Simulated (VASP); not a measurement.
A run of VASP 6.6.1:

INCAR

```
SYSTEM = ZrSc3
ALGO = Fast ; EDIFF = 1E-6
ENCUT = 520 ; GGA = PE
ISIF = 2 ; ISMEAR = 0
LASPH = .TRUE. ; LCHARG = .FALSE.
LREAL = .FALSE. ; LWAVE = .FALSE.
NBANDS = 55 ; NELM = 100
PREC = Accurate ; SIGMA = 0.1
```

File KPOINTS:

```
k-points
0
G
  3 3 4
  0 0 0
```

Contents of POSCAR:

```
ZrSc3
1.0
    6.5841970331      0.0000000000      0.0000000000
   -3.2920985166      5.7020818942      0.0000000000
    0.0000000000      0.0000000000      5.1401360391
Zr Sc
2 6
Direct
    0.3333333333      0.6666666667      0.2500000000
    0.6666666667      0.3333333333      0.7500000000
    0.8326394372      0.6652788745      0.2500000000
    0.1673605628      0.8326394372      0.7500000000
    0.3347211255      0.1673605628      0.2500000000
    0.1673605628      0.3347211255      0.7500000000
    0.8326394372      0.1673605628      0.2500000000
    0.6652788745      0.8326394372      0.7500000000
```

Potentials or basis: VASP PAW PBE potentials, release 64 (Zr_sv, Sc_sv).

Command:

```sh
$ cat potpaw_PBE.64/Zr_sv/POTCAR potpaw_PBE.64/Sc_sv/POTCAR > POTCAR
$ mpirun -np 1 vasp_std > vasp.out
```

Hardware: 1 thread of Intel(R) Xeon(R) Platinum 8488C (Sapphire Rapids), with other jobs on the host.

Problem. How long does it take, and how much memory?

Solution. Run time: 4.7 min on 1 thread of Intel(R) Xeon(R) Platinum 8488C (Sapphire Rapids), with other jobs on the host, peak memory 0.35 GiB. Counts: scf iterations 45, k points 9.
